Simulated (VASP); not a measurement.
# AcP (Pm-3m) in VASP: single point with PBEsol

Aim: the single point of AcP with PBEsol.

Everything below comes from runs of VASP 6.6.1. Logs are shortened: lines on timing, memory, paths and dates and some standing lists are left out, and cuts for length are marked.

## (1) The cell of the first run

Symmetry: Pm-3m, No. 221, cubic system. The conventional cell has a = 3.714 Å, b = 3.714 Å, c = 3.714 Å, α = 90.00°, β = 90.00°, γ = 90.00°. Ac (site symmetry m-3m) has 8 P at 3.22 Å and 6 Ac at 3.71 Å within 4.2 Å. P (site symmetry m-3m) has 8 Ac at 3.22 Å and 6 P at 3.71 Å within 4.2 Å.

## (2) Single point, PBEsol

Input file POSCAR:

```
AcP
1.0
    3.7138708589      0.0000000000      0.0000000000
    0.0000000000      3.7138708589      0.0000000000
    0.0000000000      0.0000000000      3.7138708589
Ac P
1 1
Direct
    0.0000000000      0.0000000000      0.0000000000
    0.5000000000      0.5000000000      0.5000000000
```

Input file INCAR.step1:

```
SYSTEM = AcP
ALGO     = Fast           ! electronic algorithm
EDIFF    = 1E-7           ! SCF threshold, eV
ENCUT    = 520            ! plane-wave cutoff, eV
GGA      = PS             ! functional
ISIF     = 2              ! what is computed and relaxed
ISMEAR   = 0              ! smearing method
LASPH    = .True.         ! aspherical terms in the spheres
LCHARG   = .True.         ! write CHGCAR
LMAXMIX  = 6              ! l up to which the mixer works
LREAL    = .False.        ! projectors in reciprocal space
LWAVE    = .False.        ! write WAVECAR
NBANDS   = 15             ! bands
NELM     = 60             ! most SCF steps
PREC     = Accurate       ! precision mode
SIGMA    = 0.05           ! smearing width, eV
```

Input file KPOINTS.step1:

```
k-points
0
Gamma
  8 8 8
  0 0 0
```

Input file INCAR.step2:

```
SYSTEM = AcP
ALGO     = Fast           ! electronic algorithm
EDIFF    = 1E-7           ! SCF threshold, eV
ENCUT    = 520            ! plane-wave cutoff, eV
GGA      = PS             ! functional
ICHARG   = 11             ! starting density
ISIF     = 2              ! what is computed and relaxed
ISMEAR   = -5             ! smearing method
LASPH    = .True.         ! aspherical terms in the spheres
LCHARG   = .False.        ! write CHGCAR
LMAXMIX  = 6              ! l up to which the mixer works
LORBIT   = 10             ! projections on sites
LREAL    = .False.        ! projectors in reciprocal space
LWAVE    = .False.        ! write WAVECAR
NEDOS    = 1001           ! points of the DOS
NELM     = 60             ! most SCF steps
PREC     = Accurate       ! precision mode
SIGMA    = 0.05           ! smearing width, eV
```

Input file KPOINTS.step2:

```
k-points
0
Gamma
  12 12 12
  0 0 0
```

Potentials or basis: VASP PAW PBE potentials, release 64 (Ac, P).

On the command line:

```console
$ cat potpaw_PBE.64/Ac/POTCAR potpaw_PBE.64/P/POTCAR > POTCAR
$ cp INCAR.step1 INCAR
$ cp KPOINTS.step1 KPOINTS
$ mpirun -np 1 vasp_std > vasp.out
$ cp INCAR.step2 INCAR
$ cp KPOINTS.step2 KPOINTS
$ mpirun -np 1 vasp_std > vasp.out
```

OUTCAR:

```text
SYSTEM = AcP
   EDIFF = 1E-7
   ENCUT = 520
   GGA = PS
   ICHARG = 11
   ISIF = 2
   ISMEAR = -5
   LASPH = .True.
   LORBIT = 10
   LREAL = .False.
   NELM = 60
   PREC = Accurate

 ion  position               nearest neighbor table
   1  0.000  0.000  0.000-   2 3.22   2 3.22   2 3.22   2 3.22   2 3.22   2 3.22   2 3.22   2 3.22

   2  0.500  0.500  0.500-   1 3.22   1 3.22   1 3.22   1 3.22   1 3.22   1 3.22   1 3.22   1 3.22

  LATTYP: Found a simple cubic cell.
 ALAT       =     3.7138708589

  Lattice vectors:

 A1 = (   3.7138708589,   0.0000000000,   0.0000000000)
 A2 = (   0.0000000000,   3.7138708589,   0.0000000000)
 A3 = (   0.0000000000,   0.0000000000,   3.7138708589)

Analysis of symmetry for initial positions (statically):
=====================================================================
 Subroutine PRICEL returns:
 Original cell was already a primitive cell.

 Routine SETGRP: Setting up the symmetry group for a
 simple cubic supercell.

 Subroutine GETGRP returns: Found 48 space group operations
 (whereof 48 operations were pure point group operations)
 out of a pool of 48 trial point group operations.

The static configuration has the point symmetry O_h .

Analysis of symmetry for dynamics (positions and initial velocities):
=====================================================================
 Subroutine PRICEL returns:
 Original cell was already a primitive cell.

 Routine SETGRP: Setting up the symmetry group for a
 simple cubic supercell.

 Subroutine GETGRP returns: Found 48 space group operations
 (whereof 48 operations were pure point group operations)
 out of a pool of 48 trial point group operations.

The dynamic configuration has the point symmetry O_h .

 Subroutine INISYM returns: Found 48 space group operations
 (whereof 48 operations are pure point group operations),
 and found     1 'primitive' translations

----------------------------------------------------------------------------------------

                                     Primitive cell

  volume of cell :      51.2248

  direct lattice vectors                    reciprocal lattice vectors
     3.713870859  0.000000000  0.000000000     0.269260843  0.000000000  0.000000000
     0.000000000  3.713870859  0.000000000     0.000000000  0.269260843  0.000000000
     0.000000000  0.000000000  3.713870859     0.000000000  0.000000000  0.269260843

  length of vectors
     3.713870859  3.713870859  3.713870859     0.269260843  0.269260843  0.269260843

  position of ions in fractional coordinates (direct lattice)
     0.000000000  0.000000000  0.000000000
     0.500000000  0.500000000  0.500000000

  ion indices of the primitive-cell ions
   primitive index   ion index
                 1           1
                 2           2

----------------------------------------------------------------------------------------

 KPOINTS: k-points

Automatic generation of k-mesh.
 Grid dimensions read from file:
 generate k-points for:   12   12   12

 Generating k-lattice:

  Cartesian coordinates                     Fractional coordinates (reciprocal lattice)
     0.022438404  0.000000000  0.000000000     0.083333333  0.000000000  0.000000000
     0.000000000  0.022438404  0.000000000     0.000000000  0.083333333  0.000000000
     0.000000000  0.000000000  0.022438404     0.000000000  0.000000000  0.083333333

  Length of vectors
     0.022438404  0.022438404  0.022438404

  Shift w.r.t. Gamma in fractional coordinates (k-lattice)
     0.000000000  0.000000000  0.000000000

 TETIRR: Found    854 inequivalent tetrahedra from    10368

 Subroutine IBZKPT returns following result:
 ===========================================

 Found     84 irreducible k-points:

 Following reciprocal coordinates:
            Coordinates               Weight
  0.000000  0.000000  0.000000      1.000000
  0.083333  0.000000  0.000000      6.000000
  0.166667  0.000000  0.000000      6.000000
  0.250000  0.000000  0.000000      6.000000
  0.333333  0.000000  0.000000      6.000000
  0.416667  0.000000  0.000000      6.000000
[... 16 lines left out ...]
  0.333333  0.333333  0.000000     12.000000
  0.416667  0.333333  0.000000     24.000000
 [... further k-points ...]
   k-points           NKPTS =     84   k-points in BZ     NKDIM =     84   number of bands    NBANDS=     12
   number of dos      NEDOS =   1001   number of ions     NIONS =      2
   total plane-waves  NPLWV =  21952
   dimension x,y,z NGX =    28 NGY =   28 NGZ =   28
   dimension x,y,z NGXF=    56 NGYF=   56 NGZF=   56
   ions per type =               1   1
   NGX,Y,Z   is equivalent  to a cutoff of  12.53, 12.53, 12.53 a.u.
   NGXF,Y,Z  is equivalent  to a cutoff of  25.07, 25.07, 25.07 a.u.
 SYSTEM =  AcP
   PREC   = accura    normal or accurate (medium, high low for compatibility)
   ISTART =      0    job   : 0-new  1-cont  2-samecut
   ICHARG =     11    charge: 1-file 2-atom 10-const
   ISPIN  =      1    spin polarized calculation?
   LNONCOLLINEAR =      F non collinear calculations
   LSORBIT =      F    spin-orbit coupling
   LASPH  =      T    aspherical Exc in radial PAW
   ENCUT  =  520.0 eV  38.22 Ry    6.18 a.u.   6.91  6.91  6.91*2*pi/ulx,y,z
   NELM   =     60;   NELMIN=  2; NELMDL=  0     # of ELM steps
   EDIFF  = 0.1E-06   stopping-criterion for ELM
   LREAL  =      F    real-space projection
   EDIFFG = 0.1E-05   stopping-criterion for IOM
   NSW    =      0    number of steps for IOM
   IBRION =     -1    ionic relax: 0-MD 1-quasi-New 2-CG
   NFREE  =      0    steps in history (QN), initial steepest desc. (CG)
   ISIF   =      2    stress and relaxation
   ISYM   =      2    0-nonsym 1-usesym 2-fastsym
   POTIM  = 0.5000    time-step for ionic-motion
   TEBEG  =    0.0;   TEEND  =   0.0 temperature during run
   PSTRESS=    0.0 pullay stress
   NELECT =      16.0000    total number of electrons
   NUPDOWN=      -1.0000    fix difference up-down
   EMIN   =  10.00;   EMAX   =-10.00  energy-range for DOS
   EFERMI =   0.00;   METHOD = LEGACY
   ISMEAR =    -5;   SIGMA  =   0.05  broadening in eV -4-tet -1-fermi 0-gaus
   EFERMI_NEDOS =   21; number of points for ismear=-14 and -15
   IALGO  =     68    algorithm
   IMIX   =      4    mixing-type and parameters
     AMIX     =   0.40;   BMIX     =  1.00
     AMIX_MAG =   1.60;   BMIX_MAG =  1.00
  volume/ion in A,a.u.               =      25.61       172.84
  Fermi-wavevector in a.u.,A,eV,Ry     =   1.110763  2.099037 16.786789  1.233794
  Thomas-Fermi vector in A             =   2.247318
   LORBIT       =     10    0 simple, 1 ext, 2 COOP (PROOUT), +10 PAW based schemes
   GGA     = PS    functional components
   LHFCALC =     F    Hartree Fock is set to
   AEXX    =    0.0000 exact exchange contribution
   IVDW    =     0    specifies the selected vdW correction
   LEPSILON=     F    determine dielectric tensor
   LRPA    =     F    only Hartree local field effects (RPA)
 non-spin polarized calculation
 RMM-DIIS sequential band-by-band and
 Fermi weights with tetrahedron method with Bloechl corrections
  energy-cutoff  :      520.00
  volume of cell :       51.22
 maximum number of plane-waves:      1409
 NGX is ok and might be reduce to    28

 number of electron      15.9999999 magnetization

 Free energy of the ion-electron system (eV)
  ---------------------------------------------------
  ext. energy  EPLUGINS =         0.00000000
  ---------------------------------------------------
  free energy    TOTEN  =       -12.55685639 eV

  energy without entropy =      -12.55685639  energy(sigma->0) =      -12.55685639

 E-fermi :   7.5115     XC(G=0): -10.6710

 val. band max:        7.6212208793   @ k =   0.5000   0.4167   0.0000
 cond. band min:       7.4678134779   @ k =   0.1667   0.0000   0.0000
 fundamental gap:     -0.1534074015
 Fermi energy:         7.5114869540

 k-point     1 :       0.0000    0.0000    0.0000
  band No.  band energies     occupation
      1     -27.3963      2.00000
      2      -6.6953      2.00000
      3      -6.6953      2.00000
      4      -6.6953      2.00000
      5      -2.6376      2.00000
      6       6.7708      2.00000
      7       6.7708      2.00000
      8       7.7666      0.16989
      9       7.7666      0.00000
     10       7.7666      0.00000
     11      11.1192      0.00000
     12      12.6546      0.00000

 k-point     2 :       0.0833    0.0000    0.0000
  band No.  band energies     occupation
      1     -27.3910      2.00000
      2      -6.8400      2.00000
      3      -6.6840      2.00000
      4      -6.6840      2.00000
      5      -2.4940      2.00000
      6       6.6070      2.00000
      7       6.8235      2.00000
      8       7.6862      0.61069
      9       7.6862     -0.03755
     10       7.7394      0.00000
     11      11.5466      0.00000
     12      12.4675      0.00000

 k-point     3 :       0.1667    0.0000    0.0000
  band No.  band energies     occupation
      1     -27.3766      2.00000
      2      -7.1948      2.00000
      3      -6.6529      2.00000
      4      -6.6529      2.00000
      5      -2.1286      2.00000
      6       5.8730      2.00000
      7       6.9782      2.00000
      8       7.4678      1.91203
      9       7.4678      0.84353
     10       8.2439      0.00000
     11      12.0880      0.00000
     12      12.2403      0.00000
[... 286 lines left out ...]
 k-point    23 :       0.3333    0.3333    0.0000
  band No.  band energies     occupation
      1     -27.2791      2.00000
      2      -7.7558      2.00000
      3      -7.6077      2.00000
      4      -6.4523      2.00000
      5      -1.2345      2.00000
      6       4.6755      2.00000
      7       6.1823      2.00000
      8       7.2424      2.00015
      9       8.6264      0.00000
     10      10.6276      0.00000
     11      10.6471      0.00000
     12      11.3267      0.00000

 k-point    24 :       0.4167    0.3333    0.0000
  band No.  band energies     occupation
      1     -27.2649      2.00000
      2      -7.9152      2.00000
      3      -7.5975      2.00000
      4      -6.4239      2.00000
      5      -1.3145      2.00000
      6       4.8923      2.00000
      7       6.0694      2.00000
      8       7.3194      2.00735
      9       8.4143      0.00000
     10      10.5991      0.00000
     11      10.9406      0.00000
     12      11.3519      0.00000

 [... further k-points ...]
[... 5 lines left out ...]
  --------------------------------------------------------------------------------------
  -------------------------------------------------------------------------------------
  Total        0.1152384      0.1152384      0.1152384      0.0000000      0.0000000     -0.0000000
  in kB        3.6043542      3.6043542      3.6043542      0.0000000      0.0000000     -0.0000000
  external PRESSURE =       3.6043542 kB  Pullay stress =       0.0000000 kB

 VOLUME and BASIS-vectors are now :
 -----------------------------------------------------------------------------
  energy-cutoff  :      520.00
  volume of cell :       51.22
      direct lattice vectors                 reciprocal lattice vectors
     3.713870859  0.000000000  0.000000000     0.269260843  0.000000000  0.000000000
     0.000000000  3.713870859  0.000000000     0.000000000  0.269260843  0.000000000
     0.000000000  0.000000000  3.713870859     0.000000000  0.000000000  0.269260843

 POSITION                                       TOTAL-FORCE (eV/Angst)
 -----------------------------------------------------------------------------------
      0.00000      0.00000      0.00000         0.000000      0.000000      0.000000
      1.85694      1.85694      1.85694         0.000000      0.000000      0.000000
 -----------------------------------------------------------------------------------
    total drift:                                0.000000      0.000000      0.000000

  FREE ENERGIE OF THE ION-ELECTRON SYSTEM (eV)
  ---------------------------------------------------
  free  energy   TOTEN  =       -12.5568563912 eV

  energy  without entropy=      -12.5568563912  energy(sigma->0) =      -12.55685639

 total charge

# of ion       s       p       d       f       tot
--------------------------------------------------
    1        2.071   5.581   0.580   0.135   8.368
    2        1.030   1.486   0.000   0.000   2.516
--------------------------------------------------
tot          3.101   7.067   0.580   0.135  10.884
```

Wall time 2.3 min (1 thread of Intel Xeon Platinum 8259CL at 2.50GHz (Skylake/Cascade Lake), shared host); peak memory 0.21 GiB.

What came out:

```
Valence electrons inside the program's atomic spheres : Ac 8.37; P 2.52
```

Levels at points of the mesh, in eV from the Fermi level:
| k point | band 6 | band 7 | band 8 | band 9 | band 10 | band 11 |
| --- | --- | --- | --- | --- | --- | --- |
| (0.00, 0.00, 0.00) | -0.74 | -0.74 | 0.26 | 0.26 | 0.26 | 3.61 |
| (0.50, 0.00, 0.00) | -4.37 | -0.89 | -0.89 | 0.46 | 2.67 | 4.64 |
| (0.50, 0.50, 0.00) | -1.51 | -1.51 | -0.13 | 0.23 | 2.77 | 2.77 |
| (0.50, 0.50, 0.50) | -3.92 | -3.92 | -3.92 | 5.17 | 5.17 | 5.17 |

Caveat: the PAW data sets were made with another functional, which shifts forces and pressure a little; spin-orbit coupling is left out, which moves the levels of the heavy elements.
